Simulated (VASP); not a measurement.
**InSb: elastic constants with PBEsol**

InSb:

```xyz
2
Lattice="0.0000 3.1764 3.1764 3.1764 0.0000 3.1764 3.1764 3.1764 0.0000" Properties=species:S:1:pos:R:3 pbc="T T T"
In    0.0000    0.0000    0.0000
Sb    4.7646    4.7646    4.7646
```

```json
{
  "Program": "VASP 6.6.1",
  "Task": "elastic constants",
  "Functional": "PBEsol",
  "Potentials or basis": "VASP PAW PBE potentials, release 64 (In_d, Sb)",
  "Cutoff": "600 eV",
  "k mesh": "12 × 12 × 12",
  "Occupations": "fermi-dirac, width 0.1 eV",
  "Spin": "no spin polarisation",
  "Dipole correction": "no",
  "Ions in elastic constants": "relaxed",
  "Further INCAR settings": "ALGO = Normal; EDIFF = 1e-08; NBANDS = 16; IBRION = 6; POTIM = 0.015; NSW = 1; ISIF = 3"
}
```

```json
{"Elastic constants C11, C12, C44": "79, 53, 28 GPa", "Voigt bulk modulus": "61 GPa", "Highest phonon frequency at Γ, LO-TO splitting left out": "193 cm⁻¹"}
```

Phonon frequencies in cm⁻¹ (negative: imaginary):
| q point | frequencies |
| --- | --- |
| (0.000, 0.000, 0.000) | 0 0 0 193 193 193 |

Elastic tensor in Voigt notation (GPa, in the Cartesian axes of the cell as first typed):
```
79 53 53  0  0  0
53 79 53  0  0  0
53 53 79  0  0  0
 0  0  0 28  0  0
 0  0  0  0 28  0
 0  0  0  0  0 28
```

Clamped-ion elastic tensor (GPa):
```
79 53 53  0  0  0
53 79 53  0  0  0
53 53 79  0  0  0
 0  0  0 60  0  0
 0  0  0  0 60  0
 0  0  0  0  0 60
```

Wall time 28 min on 1 thread of Intel(R) Xeon(R) 6975P-C (Granite Rapids), with other jobs on the host, peak memory 0.99 GiB.

Pressure term: the cell is under a pressure of 4.0 GPa, the mean of the first three numbers on the first "in kB" line of OUTCAR. By the convention of its IBRION = 6 tables, VASP leaves the pressure out of the nine constants of the upper-left block (C11, C12, …, C33). The slopes of stress against strain, which give the moduli and decide stability, include it. So 4.0 GPa was added to those nine, and the others, such as C44, are unchanged. That makes C11 79 GPa in place of 75, and the Voigt bulk modulus 61 GPa in place of 57.

Caveat: the cell is under stress, which shifts elastic constants; the PAW data sets were made with another functional, which shifts forces and pressure a little.
